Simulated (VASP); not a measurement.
Here is a VASP 6.6.1 calculation.

File INCAR:

```
PREC = Accurate
ENCUT = 520
EDIFF = 1E-6
ISMEAR = -1
SIGMA = 0.01
LREAL = F
LASPH = T
NELM = 200
ALGO = Normal
ISIF = 2
LWAVE = F
LCHARG = T
ISPIN = 2
MAGMOM = 0.043 0.043 0.043 0.043 0.043 0.043 0.043 0.043 0.043 0.043 0.043 0.043 0.043 0.043 0.043 0.043 0.043 0.043 0.043 0.043 0.043 0.043 0.043
LORBIT = 11
NUPDOWN = 1.0
LMAXMIX = 4
GGA = PE
LELF = T
LVHAR = T
NELECT = 185.0
NBANDS = 112
GGA_COMPAT = F
```

File KPOINTS:

```
Automatic mesh
0
Gamma
  1 1 1
  0.25 0.25 0.25
```

The input POSCAR:

```
Zr6InO16
1.0
   -3.6208091400      3.6208091400      5.2841687500
    3.6208091400     -3.6208091400      5.2841687500
    3.6208091400      3.6208091400     -5.2841687500
Zr In O
6 1 16
Direct
   -0.0108977197      0.0000385099     -0.0121500467
   -0.0108838465      0.5017529505      0.4895701296
    0.4933708201      0.0000392385      0.4922354179
    0.4933600661      0.5015852994     -0.0062138045
   -0.0218588399     -0.0122561521      0.4910003348
    0.4900520649     -0.0002670686     -0.0091167468
   -0.5171436780      0.4924383957     -0.5090492011
    0.3921482102      0.1538181943      0.2427906211
    0.3921944559      0.6498893423      0.7388784928
    0.8679033293      0.0967395115      0.7101191752
    0.8679456135      0.6583988048      0.2716823677
    0.1460363444      0.4100929304      0.7453490078
    0.1459385311      0.9010458550      0.2364622014
    0.6408357156      0.3538506910      0.1942308950
    0.6407317070      0.9469255596      0.7873363079
    0.3171591209      0.0925839034      0.7253544438
    0.4088372299      0.6283398243      0.2808115426
    0.8483393138      0.0923429621      0.2566416688
    0.8289370416      0.6284679000      0.7008611617
    0.0838879799      0.3380371119      0.2463285044
    0.1262054545      0.8547579404      0.7719416826
    0.5731417811      0.3381035708      0.7354793907
    0.5638093769      0.8546482362      0.2096848993
```

Potentials or basis: VASP PAW PBE potentials, release 64 (Zr_sv, In_d, O).

Launch:

```bash
$ cat potpaw_PBE.64/Zr_sv/POTCAR potpaw_PBE.64/In_d/POTCAR potpaw_PBE.64/O/POTCAR > POTCAR
$ mpirun -np 1 vasp_std > vasp.out
```

What does it give for the largest force?

0.052 eV/Å.

Forces on the atoms (eV/Å):
```
Zr  -0.005  0.000 -0.005
Zr   0.005 -0.004  0.002
Zr  -0.014  0.001  0.006
Zr   0.014  0.004  0.013
Zr  -0.004 -0.005  0.039
Zr  -0.003  0.008 -0.021
In  -0.001  0.003 -0.021
O   -0.038  0.000 -0.033
O    0.039  0.000 -0.032
O    0.040  0.001 -0.028
O   -0.041  0.001 -0.032
O    0.004 -0.005 -0.033
O   -0.002 -0.006 -0.020
O    0.007  0.008 -0.009
O   -0.003  0.008 -0.007
O   -0.003  0.015  0.018
O    0.003 -0.033  0.028
O   -0.003 -0.022  0.030
O    0.002  0.028  0.026
O   -0.001  0.001  0.027
O    0.002  0.000  0.014
O   -0.001 -0.007  0.027
O    0.002  0.003  0.011
```

Caveat: the k points lie up to 1.05 Å⁻¹ apart, too coarse for converged energies, forces and pressures; the cell carries a net charge on a neutralising background, which shifts energy and pressure; the total moment is fixed, so each spin has its own Fermi level and the state may be an excited one.

Time and hardware: the PBE single point behind this (23 atoms in its input) took 3.6 min of wall time on one MPI rank of Intel Xeon 8259CL. The host was shared with other jobs, which can slow a run.
